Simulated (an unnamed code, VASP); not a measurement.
HfB2: VASP beside the unnamed code

```
CELL_PARAMETERS angstrom
3.13662 0.00000 0.00000
-1.56831 2.71639 0.00000
0.00000 0.00000 3.47966
ATOMIC_POSITIONS crystal
Hf 0.00000 0.00000 0.00000
B 0.33333 0.66667 0.50000
B 0.66667 0.33333 0.50000
```

Alike in both runs: functional r2SCAN; k mesh 15 × 15 × 12; occupations fermi-dirac, width 0.15 eV; no spin polarisation.

The unnamed code relaxed the structure, and its values are those at the end. VASP's run is a single point on that final structure, the one shown.

|  | VASP | unnamed code |
| --- | --- | --- |
| version | VASP 6.6.1 | unnamed code |
| potentials or method | VASP PAW PBE potentials, release 64 (Hf_pv, B) | scalar-relativistic, plane waves, PAW |
| plane-wave cutoff (eV) | 550 | 500 |
| valence electrons in the cell | 16 | 32 |

|  | VASP | unnamed code | unnamed code less VASP |
| --- | --- | --- | --- |
| gap on the k mesh at the Fermi level (eV) | none | none | - |
| pressure (GPa) | -0.6 | 0.0 | +0.62 |

VASP's potentials were made for PBE, not for r2SCAN. A gap of «none» marks a metal or a gap that the smearing closes. VASP's potentials hold 16 valence electrons a cell and the unnamed code's 32, so a difference there can come from the potentials and not from the codes.

Spin-orbit coupling is off throughout.

Time and hardware:

- unnamed code: 70 s of wall time on 1 thread of an Intel Xeon Platinum 8259CL (Skylake/Cascade Lake), started by `dft run input.yaml --threads 1 --pin off --max-ram 2560MiB --backend cpu --events-out ev --progress --plain --runs-dir out`.

Each time is that of a single run on a shared host, so it is rough. The unnamed code's time covers its whole relaxation, of 5 steps. The unnamed code was a development build. These times show the scale of the cost.
